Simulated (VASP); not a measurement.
# ZnCdTeS4 (Immm) in VASP: single point with PBE

Aim: the single point of ZnCdTeS4 with PBE.

Everything below comes from runs of VASP 6.6.1. Logs are shortened: lines on timing, memory, paths and dates and some standing lists are left out, and cuts for length are marked.

**1. The cell of the first run**

It takes space group Immm (No. 71, orthorhombic). Conventional cell: a = 5.969 Å, b = 6.936 Å, c = 7.095 Å, α = 90.00°, β = 90.00°, γ = 90.00°. Within 3.8 Å of Zn (site symmetry mmm) lie 8 S at 2.89 Å and 2 Te at 2.98 Å and 2 Cd at 3.47 Å. Within 3.8 Å of Cd (site symmetry mmm) lie 8 S at 2.89 Å and 2 Zn at 3.47 Å and 2 Te at 3.55 Å. Within 3.8 Å of Te (site symmetry mmm) lie 8 S at 2.89 Å and 2 Zn at 2.98 Å and 2 Cd at 3.55 Å. Within 3.8 Å of S (site symmetry -1) lie 2 Zn at 2.89 Å and 2 Cd at 2.89 Å and 2 Te at 2.89 Å and 6 S at 2.98 to 3.55 Å.

The cell was generated, and may not be a known phase.

**2. Single point, PBE**

File INCAR:

```
ALGO = Normal ; EDIFF = 1E-6
ENCUT = 500 ; GGA = PE
GGA_COMPAT = False ; ISIF = 2
ISMEAR = 0 ; LASPH = True
LCHARG = False ; LREAL = False
LWAVE = False ; NBANDS = 36
NELM = 120 ; PREC = Accurate
SIGMA = 0.15
```

File KPOINTS:

```
k-points
0
Gamma
  3 3 3
```

File POSCAR:

```
ZnCdTeS4
1.0
   -2.9846477476      3.5472910049      3.4682188711
    2.9846477476     -3.5472910049      3.4682188711
    2.9846477476      3.5472910049     -3.4682188711
Zn Cd Te S
1 1 1 4
Direct
    0.5000000000      0.5000000000      0.0000000000
    0.0000000000      0.0000000000      0.0000000000
    0.5000000000      0.0000000000      0.5000000000
    0.5000000000      0.5000000000      0.5000000000
    0.0000000000      0.5000000000      0.0000000000
    0.5000000000      0.0000000000      0.0000000000
    0.0000000000      0.0000000000      0.5000000000
```

Potentials or basis: VASP PAW PBE potentials, release 64 (Zn, Cd, Te, S).

Started as:

```sh
> cat potpaw_PBE.64/Zn/POTCAR potpaw_PBE.64/Cd/POTCAR potpaw_PBE.64/Te/POTCAR potpaw_PBE.64/S/POTCAR > POTCAR
> mpirun -np 1 vasp_std > vasp.out
```

OUTCAR:

```text
EDIFF = 1E-6
   ENCUT = 500
   GGA = PE
   ISIF = 2
   ISMEAR = 0
   LASPH = True
   LREAL = False
   NELM = 120
   PREC = Accurate

 ion  position               nearest neighbor table
   1  0.500  0.500  0.000-   4 2.89   5 2.89   6 2.89   7 2.89   4 2.89   6 2.89   5 2.89   7 2.89
                             3 2.98   3 2.98
   2  0.000  0.000  0.000-   4 2.89   5 2.89   6 2.89   7 2.89   7 2.89   5 2.89   6 2.89   4 2.89
                             3 3.55   3 3.55
   3  0.500  0.000  0.500-   4 2.89   5 2.89   6 2.89   7 2.89   6 2.89   4 2.89   7 2.89   5 2.89
                             1 2.98   1 2.98   2 3.55   2 3.55
   4  0.500  0.500  0.500-   1 2.89   2 2.89   3 2.89   1 2.89   3 2.89   2 2.89
   5  0.000  0.500  0.000-   1 2.89   2 2.89   3 2.89   2 2.89   1 2.89   3 2.89
   6  0.500  0.000  0.000-   1 2.89   2 2.89   3 2.89   3 2.89   1 2.89   2 2.89
   7  0.000  0.000  0.500-   1 2.89   2 2.89   3 2.89   2 2.89   3 2.89   1 2.89

  LATTYP: Found a body centered orthorhombic cell.
 ALAT       =     5.9692954952
 B/A-ratio  =     1.1620194959
 C/A-ratio  =     1.1885124493

  Lattice vectors:

 A1 = (  -2.9846477476,  -3.5472910049,   3.4682188711)
 A2 = (   2.9846477476,  -3.5472910049,  -3.4682188711)
 A3 = (   2.9846477476,   3.5472910049,   3.4682188711)

Analysis of symmetry for initial positions (statically):
=====================================================================
 Subroutine PRICEL returns:
 Original cell was already a primitive cell.

 Routine SETGRP: Setting up the symmetry group for a
 body centered orthorhombic supercell.

 Subroutine GETGRP returns: Found  8 space group operations
 (whereof  8 operations were pure point group operations)
 out of a pool of  8 trial point group operations.

The static configuration has the point symmetry D_2h.

Analysis of symmetry for dynamics (positions and initial velocities):
=====================================================================
 Subroutine PRICEL returns:
 Original cell was already a primitive cell.

 Routine SETGRP: Setting up the symmetry group for a
 body centered orthorhombic supercell.

 Subroutine GETGRP returns: Found  8 space group operations
 (whereof  8 operations were pure point group operations)
 out of a pool of  8 trial point group operations.

The dynamic configuration has the point symmetry D_2h.

 Subroutine INISYM returns: Found  8 space group operations
 (whereof  8 operations are pure point group operations),
 and found     1 'primitive' translations

----------------------------------------------------------------------------------------

                                     Primitive cell

  volume of cell :     146.8779

  direct lattice vectors                    reciprocal lattice vectors
    -2.984647748  3.547291005  3.468218871     0.000000000  0.140952631  0.144166219
     2.984647748 -3.547291005  3.468218871     0.167523957  0.000000000  0.144166219
     2.984647748  3.547291005 -3.468218871     0.167523957  0.140952631  0.000000000

  length of vectors
     5.789640558  5.789640558  5.789640558     0.201622277  0.221016232  0.218933598

  position of ions in fractional coordinates (direct lattice)
     0.500000000  0.500000000  0.000000000
     0.000000000  0.000000000  0.000000000
     0.500000000  0.000000000  0.500000000
     0.500000000  0.500000000  0.500000000
     1.000000000  0.500000000  1.000000000
     0.500000000  1.000000000  0.000000000
     0.000000000  0.000000000  0.500000000

  ion indices of the primitive-cell ions
   primitive index   ion index
                 1           1
                 2           2
                 3           3
                 4           4
                 5           5
                 6           6
                 7           7

----------------------------------------------------------------------------------------

 KPOINTS: k-points

Automatic generation of k-mesh.
 Grid dimensions read from file:
 generate k-points for:    3    3    3

 Generating k-lattice:

  Cartesian coordinates                     Fractional coordinates (reciprocal lattice)
     0.000000000  0.046984210  0.048055406     0.333333333 -0.000000000  0.000000000
     0.055841319  0.000000000  0.048055406     0.000000000  0.333333333  0.000000000
     0.055841319  0.046984210  0.000000000     0.000000000 -0.000000000  0.333333333

  Length of vectors
     0.067207426  0.073672077  0.072977866

  Shift w.r.t. Gamma in fractional coordinates (k-lattice)
     0.000000000  0.000000000  0.000000000

 Subroutine IBZKPT returns following result:
 ===========================================

 Found      8 irreducible k-points:

 Following reciprocal coordinates:
            Coordinates               Weight
  0.000000  0.000000  0.000000      1.000000
  0.333333  0.000000  0.000000      4.000000
  0.000000  0.333333  0.000000      4.000000
  0.333333  0.333333  0.000000      8.000000
 -0.333333  0.333333  0.000000      4.000000
 -0.333333  0.333333  0.333333      2.000000
  0.333333 -0.333333  0.333333      2.000000
 -0.333333 -0.333333  0.333333      2.000000
   k-points           NKPTS =      8   k-points in BZ     NKDIM =      8   number of bands    NBANDS=     36
   number of dos      NEDOS =    301   number of ions     NIONS =      7
   total plane-waves  NPLWV =  74088
   dimension x,y,z NGX =    42 NGY =   42 NGZ =   42
   dimension x,y,z NGXF=    84 NGYF=   84 NGZF=   84
   ions per type =               1   1   1   4
   NGX,Y,Z   is equivalent  to a cutoff of  12.06, 12.06, 12.06 a.u.
   NGXF,Y,Z  is equivalent  to a cutoff of  24.12, 24.12, 24.12 a.u.
 SYSTEM =  unknown system
   PREC   = accura    normal or accurate (medium, high low for compatibility)
   ISTART =      0    job   : 0-new  1-cont  2-samecut
   ICHARG =      2    charge: 1-file 2-atom 10-const
   ISPIN  =      1    spin polarized calculation?
   LNONCOLLINEAR =      F non collinear calculations
   LSORBIT =      F    spin-orbit coupling
   LASPH  =      T    aspherical Exc in radial PAW
   ENCUT  =  500.0 eV  36.75 Ry    6.06 a.u.  10.56 10.56 10.56*2*pi/ulx,y,z
   NELM   =    120;   NELMIN=  2; NELMDL= -5     # of ELM steps
   EDIFF  = 0.1E-05   stopping-criterion for ELM
   LREAL  =      F    real-space projection
   EDIFFG = 0.1E-04   stopping-criterion for IOM
   NSW    =      0    number of steps for IOM
   IBRION =     -1    ionic relax: 0-MD 1-quasi-New 2-CG
   NFREE  =      0    steps in history (QN), initial steepest desc. (CG)
   ISIF   =      2    stress and relaxation
   ISYM   =      2    0-nonsym 1-usesym 2-fastsym
   POTIM  = 0.5000    time-step for ionic-motion
   TEBEG  =    0.0;   TEEND  =   0.0 temperature during run
   PSTRESS=    0.0 pullay stress
   NELECT =      54.0000    total number of electrons
   NUPDOWN=      -1.0000    fix difference up-down
   EMIN   =  10.00;   EMAX   =-10.00  energy-range for DOS
   EFERMI =   0.00;   METHOD = LEGACY
   ISMEAR =     0;   SIGMA  =   0.15  broadening in eV -4-tet -1-fermi 0-gaus
   EFERMI_NEDOS =   21; number of points for ismear=-14 and -15
   IALGO  =     38    algorithm
   IMIX   =      4    mixing-type and parameters
     AMIX     =   0.40;   BMIX     =  1.00
     AMIX_MAG =   1.60;   BMIX_MAG =  1.00
  volume/ion in A,a.u.               =      20.98       141.60
  Fermi-wavevector in a.u.,A,eV,Ry     =   1.172791  2.216254 18.713980  1.375439
  Thomas-Fermi vector in A             =   2.309214
   LORBIT       =      0    0 simple, 1 ext, 2 COOP (PROOUT), +10 PAW based schemes
   GGA     = PE    functional components
   LHFCALC =     F    Hartree Fock is set to
   AEXX    =    0.0000 exact exchange contribution
   IVDW    =     0    specifies the selected vdW correction
   LEPSILON=     F    determine dielectric tensor
   LRPA    =     F    only Hartree local field effects (RPA)
 non-spin polarized calculation
 Gauss-broadening in eV      SIGMA  =   0.15
  energy-cutoff  :      500.00
  volume of cell :      146.88
 maximum number of plane-waves:      3751
 NGX is ok and might be reduce to    42

 number of electron      54.0000000 magnetization

 Free energy of the ion-electron system (eV)
  ---------------------------------------------------
  ext. energy  EPLUGINS =         0.00000000
  ---------------------------------------------------
  free energy    TOTEN  =       -18.79351766 eV

  energy without entropy =      -18.70509186  energy(sigma->0) =      -18.74930476

 E-fermi :   4.5777     XC(G=0): -10.0710

 val. band max:        4.5339021497   @ k =  -0.3333   0.3333   0.0000
 cond. band min:       4.5977941979   @ k =   0.3333  -0.3333   0.3333
 fundamental gap:      0.0638920482
 Fermi energy:         4.5776725653

 k-point     1 :       0.0000    0.0000    0.0000
  band No.  band energies     occupation
      1     -10.0358      2.00000
      2      -7.8422      2.00000
      3      -7.0071      2.00000
      4      -6.9339      2.00000
      5      -5.6097      2.00000
      6      -3.5480      2.00000
[... 28 lines left out ...]
     35      11.7670      0.00000
     36      11.9801      0.00000

 k-point     2 :       0.3333    0.0000    0.0000
  band No.  band energies     occupation
      1      -9.6228      2.00000
      2      -8.2674      2.00000
      3      -7.0764      2.00000
      4      -6.9170      2.00000
      5      -6.1671      2.00000
      6      -3.6845      2.00000
[... 28 lines left out ...]
     35      10.7598      0.00000
     36      11.4370      0.00000

 k-point     3 :       0.0000    0.3333    0.0000
  band No.  band energies     occupation
      1      -9.5174      2.00000
      2      -7.7346      2.00000
      3      -7.7140      2.00000
      4      -7.3316      2.00000
      5      -6.0060      2.00000
      6      -3.6309      2.00000
[... 28 lines left out ...]
     35      10.7813      0.00000
     36      11.4214      0.00000

 k-point     4 :       0.3333    0.3333    0.0000
  band No.  band energies     occupation
      1      -9.0853      2.00000
      2      -8.2262      2.00000
      3      -7.9449      2.00000
      4      -7.1922      2.00000
      5      -6.1156      2.00000
      6      -3.6451      2.00000
[... 28 lines left out ...]
     35      10.3900      0.00000
     36      10.4580      0.00000

 k-point     5 :      -0.3333    0.3333    0.0000
  band No.  band energies     occupation
      1      -9.5091      2.00000
      2      -7.8145      2.00000
      3      -7.7167      2.00000
      4      -7.2519      2.00000
      5      -5.9740      2.00000
      6      -3.6752      2.00000
[... 28 lines left out ...]
     35      10.4082      0.00000
     36      10.6197      0.00000

 k-point     6 :      -0.3333    0.3333    0.3333
  band No.  band energies     occupation
      1      -8.8421      2.00000
      2      -8.1841      2.00000
      3      -8.0939      2.00000
      4      -6.8782      2.00000
      5      -6.8337      2.00000
      6      -3.6060      2.00000
[... 28 lines left out ...]
     35       9.6523      0.00000
     36      10.4903      0.00000

 k-point     7 :       0.3333   -0.3333    0.3333
  band No.  band energies     occupation
      1      -9.1899      2.00000
      2      -8.2599      2.00000
      3      -7.4258      2.00000
      4      -7.1723      2.00000
      5      -6.5079      2.00000
      6      -3.7102      2.00000
[... 28 lines left out ...]
     35      10.2878      0.00000
     36      11.0380      0.00000

 k-point     8 :      -0.3333   -0.3333    0.3333
  band No.  band energies     occupation
      1      -9.1701      2.00000
      2      -8.3332      2.00000
      3      -7.4105      2.00000
      4      -7.0985      2.00000
      5      -6.5314      2.00000
      6      -3.7290      2.00000
[... 28 lines left out ...]
     35      10.2777      0.00000
     36      10.7180      0.00000

------------------------ aborting loop because EDIFF is reached ----------------------------------------

  FORCE on cell =-STRESS in cart. coord.  units (eV):
  Direction    XX          YY          ZZ          XY          YZ          ZX
  --------------------------------------------------------------------------------------
  -------------------------------------------------------------------------------------
  Total       -0.2426361      0.0036701     -0.0006775      0.0000000      0.0000000     -0.0000000
  in kB       -2.6467294      0.0400346     -0.0073907      0.0000000      0.0000000     -0.0000000
  external PRESSURE =      -0.8713619 kB  Pullay stress =       0.0000000 kB

 VOLUME and BASIS-vectors are now :
 -----------------------------------------------------------------------------
  energy-cutoff  :      500.00
  volume of cell :      146.88
      direct lattice vectors                 reciprocal lattice vectors
    -2.984647748  3.547291005  3.468218871     0.000000000  0.140952631  0.144166219
     2.984647748 -3.547291005  3.468218871     0.167523957  0.000000000  0.144166219
     2.984647748  3.547291005 -3.468218871     0.167523957  0.140952631  0.000000000

 POSITION                                       TOTAL-FORCE (eV/Angst)
 -----------------------------------------------------------------------------------
      0.00000      0.00000      3.46822         0.000000      0.000000     -0.000000
      0.00000      0.00000      0.00000        -0.000000     -0.000000      0.000000
      0.00000      3.54729      0.00000        -0.000000     -0.000000      0.000000
      1.49232      1.77365      1.73411         0.000000      0.000000     -0.000000
      1.49232     -1.77365      1.73411        -0.000000     -0.000000      0.000000
     -1.49232      1.77365      1.73411         0.000000     -0.000000      0.000000
      1.49232      1.77365     -1.73411        -0.000000     -0.000000      0.000000
 -----------------------------------------------------------------------------------
    total drift:                               -0.000000     -0.000000      0.000000

  FREE ENERGIE OF THE ION-ELECTRON SYSTEM (eV)
  ---------------------------------------------------
  free  energy   TOTEN  =       -18.7935176559 eV

  energy  without entropy=      -18.7050918573  energy(sigma->0) =      -18.74930476
```

Wall time 60 s (1 thread of Intel Xeon (Emerald Rapids), shared host); peak memory 0.27 GiB.

What came out:

- Free energy: -18.7935 eV
- Pressure: -0.1 GPa
- Band gap on the k mesh: zero (bands 27 and 28 overlap by 0.57 eV)

Stress tensor (GPa, compression positive):
```
-0.26  0.00  0.00
 0.00  0.00  0.00
 0.00  0.00  0.00
```

Caveat: the k points lie up to 0.46 Å⁻¹ apart, too coarse for converged energies and pressures of a metal; semilocal functionals underestimate gaps, and a narrow one can read as zero; spin-orbit coupling is left out, which moves the levels of the heavy elements.

The gap in the log of VASP goes by the Fermi energy; the results here count the filled bands.